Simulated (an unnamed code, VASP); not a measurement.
# Si in VASP and in the unnamed code

The input POSCAR:

```
Si
1.0
    3.8321296575      0.0000000000      0.0000000000
   -1.9160648287      3.3187216340      0.0000000000
    0.0000000000      0.0000000000      6.3412164314
Si
4
Direct
    0.3333333333      0.6666666667      0.0005609359
    0.6666666667      0.3333333333      0.5005609359
    0.3333333333      0.6666666667      0.3744390641
    0.6666666667      0.3333333333      0.8744390641
```

INCAR.step1

```
PREC     = Accurate       # precision mode
ENCUT    = 520            # plane-wave cutoff, eV
EDIFF    = 1E-5           # SCF threshold, eV
ISMEAR   = 0              # smearing method
SIGMA    = 0.01           # smearing width, eV
LREAL    = False          # projectors in reciprocal space
LASPH    = True           # aspherical terms in the spheres
NELM     = 60             # most SCF steps
ALGO     = Normal         # electronic algorithm
ISIF     = 2              # what is computed and relaxed
LWAVE    = True           # write WAVECAR
LCHARG   = False          # write CHGCAR
GGA      = PE             # functional
NBANDS   = 16             # bands
```

The input INCAR.step2:

```
PREC     = Accurate       # precision mode
ENCUT    = 520            # plane-wave cutoff, eV
EDIFF    = 1E-6           # SCF threshold, eV
ISMEAR   = 0              # smearing method
SIGMA    = 0.01           # smearing width, eV
LREAL    = False          # projectors in reciprocal space
LASPH    = True           # aspherical terms in the spheres
NELM     = 60             # most SCF steps
ALGO     = Normal         # electronic algorithm
ISIF     = 2              # what is computed and relaxed
LWAVE    = False          # write WAVECAR
LCHARG   = False          # write CHGCAR
GGA      = PE             # functional
LHFCALC  = True           # exact exchange
HFSCREEN = 0.2079         # screening, 1/A
PRECFOCK = Normal       
ISTART   = 1            
NBANDS   = 16             # bands
```

The input KPOINTS:

```
regular mesh
0
Gamma
  6 6 4
```

Input for the unnamed code:

```yaml
crystal:
  lattice:
    - [3.8321296575, 0.0, 0.0]
    - [-1.9160648287, 3.318721634, 0.0]
    - [0.0, 0.0, 6.3412164314]
  atoms:
    - { symbol: Si, position: [0.3333333333, 0.6666666667, 0.0005609359] }
    - { symbol: Si, position: [0.6666666667, 0.3333333333, 0.5005609359] }
    - { symbol: Si, position: [0.3333333333, 0.6666666667, 0.3744390641] }
    - { symbol: Si, position: [0.6666666667, 0.3333333333, 0.8744390641] }
kpoints:
  mp_grid: { grid: [6, 6, 4] }
  band_path:
    path:
      - [0.0, 0.0, 0.0]
      - [0.5, 0.0, 0.0]
      - [0.3333333333, 0.3333333333, 0.0]
      - [0.0, 0.0, 0.5]
      - [0.5, 0.0, 0.5]
      - [0.3333333333, 0.3333333333, 0.5]
      - [0.0, 0.5, 0.0]
    npoints: 1
hamiltonian:
  xc: hse06
scf:
  occupations: { method: fixed }
  n_extra_bands: 5
output:
  forces: true
  stress: true
  eigenvalues: true
  write_density: true
  write_potential: true
  elf: true
  volumetric_format: npy
```

Alike in both runs: task single point; functional HSE06; k mesh 6 × 6 × 4; no spin polarisation.

```csv
,VASP,unnamed code
version,VASP 6.6.1,unnamed code
potentials or method,"VASP PAW PBE potentials, release 64 (Si)","plane waves, PAW"
plane-wave cutoff (eV),520,420
occupations,"gaussian, width 0.01 eV",fixed
valence electrons in the cell,16,16
```

```csv
,VASP,unnamed code,unnamed code less VASP
gap on the k mesh at the Fermi level (eV),0.98,0.97,-0.012
pressure (GPa),-0.5,-0.2,+0.34
"traceless stress, the component that is largest in VASP (GPa)",-0.27,-0.26,+0.008
rms of the force components (eV/Å),0.012,0.011,-0.0010
```

Atom by atom the forces differ by 0.001 eV/Å (rms over components). The unnamed code's warnings: stress exchange threshold loose, stress scf threshold loose.

Time and hardware:

- unnamed code: 26 s of wall time on 2 threads of an AMD EPYC 9R45 (Zen 5), started by `dft run input.yaml --threads 2 --pin off --max-ram 2211MiB --backend cpu --events-out ev --progress --plain --runs-dir out`.

Each run was timed once on a host shared with other jobs, which can slow it. A time includes anything else that the run computed. The unnamed code was a development build. These times show the scale of the cost.
